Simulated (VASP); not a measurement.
A run of VASP 6.6.1 is set up as follows.

File INCAR:

```
PREC = Accurate
ENCUT = 500
EDIFF = 1E-6
ISMEAR = 0
SIGMA = 0.1
LREAL = F
LASPH = T
NELM = 200
ALGO = Normal
ISIF = 2
LWAVE = F
LCHARG = F
GGA = PE
NBANDS = 32
GGA_COMPAT = F
LMAXMIX = 6
```

The input KPOINTS:

```
regular mesh
0
Gamma
  6 6 2
```

POSCAR

```
RbHoBr4
1.0
    4.6104821400      0.0000000000      0.0000000000
   -2.3052410700      3.9927946500      0.0000000000
    0.0000000000      0.0000000000     10.1145178000
Rb Ho Br
1 1 4
Direct
    0.0000000000      0.0000000000      0.0000000000
    0.0000000000      0.0000000000      0.5000000000
    0.3333333300      0.6666666700      0.7664294200
    0.3333333300      0.6666666700      0.2335705800
    0.6666666700      0.3333333300      0.7664294200
    0.6666666700      0.3333333300      0.2335705800
```

Potentials or basis: VASP PAW PBE potentials, release 64 (Rb_sv, Ho_3, Br), 4f in core.

Launch:

```sh
$ cat potpaw_PBE.64/Rb_sv/POTCAR potpaw_PBE.64/Ho_3/POTCAR potpaw_PBE.64/Br/POTCAR > POTCAR
$ mpirun -np 1 vasp_std > vasp.out
```

Predict the band gap on the k mesh.

zero (bands 23 and 24 overlap by 2.38 eV).

Estimate the largest force.

0.363 eV/Å.

Stress tensor (GPa, compression positive):
```
12.68  0.00  0.00
 0.00 12.68  0.00
 0.00  0.00 -3.25
```

Caveat: the stress differs along the axes, from -3 to 13 GPa; spin-orbit coupling is left out, which moves the levels of the heavy elements; the 4f electrons are frozen in the core, so they carry no moment and show no levels; the run has no spin polarisation. Spin polarisation is off, so any magnetic state and its effect on volume and gap are missing.

The PBE single point behind this (6 atoms in its input) took 2 min on one MPI rank of AMD EPYC 7R13 (Zen 3). The host was shared with other jobs, which can slow a run.
